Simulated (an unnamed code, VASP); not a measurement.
**C in VASP and in the unnamed code**

Contents of INCAR:

```
SYSTEM = C
PREC = Accurate
ENCUT = 520
EDIFF = 1E-7
ISMEAR = 0
SIGMA = 0.03
LREAL = .FALSE.
LASPH = .TRUE.
NELM = 60
ALGO = Normal
ISIF = 2
LWAVE = .FALSE.
LCHARG = .FALSE.
GGA = PE
IVDW = 12
NBANDS = 16
```

KPOINTS

```
Automatic mesh
0
G
  18 18 18
  0 0 0
```

Contents of POSCAR:

```
C
1.0
    1.2509260163      0.7222224722      7.1426992376
   -1.2509260163      0.7222224722      7.1426992376
    0.0000000000     -1.4444449445      7.1426992376
C
4
Direct
    0.0811523517      0.0811523517      0.0811523517
    0.9188476483      0.9188476483      0.9188476483
    0.2521616043      0.2521616043      0.2521616043
    0.7478383957      0.7478383957      0.7478383957
```

Input for the unnamed code:

```yaml
crystal:
  lattice:
    - [1.2509260163, 0.7222224722, 7.1426992376]
    - [-1.2509260163, 0.7222224722, 7.1426992376]
    - [0.0, -1.4444449445, 7.1426992376]
  atoms:
    - { symbol: C, position: [0.0811523517, 0.0811523517, 0.0811523517] }
    - { symbol: C, position: [0.9188476483, 0.9188476483, 0.9188476483] }
    - { symbol: C, position: [0.2521616043, 0.2521616043, 0.2521616043] }
    - { symbol: C, position: [0.7478383957, 0.7478383957, 0.7478383957] }
basis:
  ecutwfc: 420
kpoints:
  mp_grid: { grid: [18, 18, 18] }
hamiltonian:
  xc: pbe
  dispersion: d3bj
scf:
  occupations: { method: gaussian, width: 0.03 }
output:
  forces: true
  stress: true
  eigenvalues: true
```

Change from the starting cell: strain +0.015 along x and y, +0.030 along z, atoms carried along.

Alike in both runs: task single point; functional PBE; dispersion D3(BJ); k mesh 18 × 18 × 18; occupations gaussian, width 0.03 eV; no spin polarisation.

|  | VASP | unnamed code |
| --- | --- | --- |
| version | VASP 6.6.1 | unnamed code |
| potentials or method | VASP PAW PBE potentials, release 64 (C) | scalar-relativistic, plane waves, PAW |
| plane-wave cutoff (eV) | 520 | 420 |
| valence electrons in the cell | 16 | 16 |

```csv
,VASP,unnamed code,unnamed code less VASP
gap on the k mesh at the Fermi level (eV),0.21,0.21,0.000
least direct gap on the mesh (eV),0.21,0.21,0.000
pressure (GPa),-11.1,-11.5,-0.39
"traceless stress, the component that is largest in VASP (GPa)",10.38,10.85,+0.467
```

Run times:

- unnamed code: 6.2 s of wall time on 2 threads of an Intel Xeon at 2.7 GHz, started by `dft run input.yaml --threads 2 --pin off --max-ram 5120MiB --backend cpu --events-out ev --progress --plain --runs-dir out`.

Each run was timed once on a host shared with other jobs, which can slow it. A time includes anything else that the run computed. The unnamed code was a development build. These times show the scale of the cost.
